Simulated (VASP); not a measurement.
HfO2, 3 atoms in the cell. The cell holds a slab with vacuum, 3 atoms: a = 3.243 Å, b = 3.243 Å, c = 32.000 Å, α = 90.00°, β = 90.00°, γ = 120.00°. 

```yaml
Program: VASP 6.6.1
Task: single point
Functional: PBE
Dispersion: D3(BJ)
Potentials_or_basis: VASP PAW PBE potentials, release 64 (Hf_pv, O)
Cutoff: 520 eV
k_mesh: 9 × 9 × 1
Occupations: gaussian, width 0.1 eV
Spin: no spin polarisation
Dipole_correction: yes
Further_INCAR_settings: ALGO = Normal; EDIFF = 1e-06; NBANDS = 18; NELMDL = -8
```

Potentials or basis: VASP PAW PBE potentials, release 64 (Hf_pv, O).

The run is started by

```bash
$ cat potpaw_PBE.64/Hf_pv/POTCAR potpaw_PBE.64/O/POTCAR > POTCAR
$ mpirun -np 1 vasp_std > vasp.out
```

Hardware: 1 thread of AMD EPYC (Zen 3), on a shared host.

Problem. How long does it take, and how much memory?

Solution. Wall time 2.1 min on 1 thread of AMD EPYC (Zen 3), on a shared host, peak memory 0.37 GiB. Counts: scf iterations 25, k points 12.
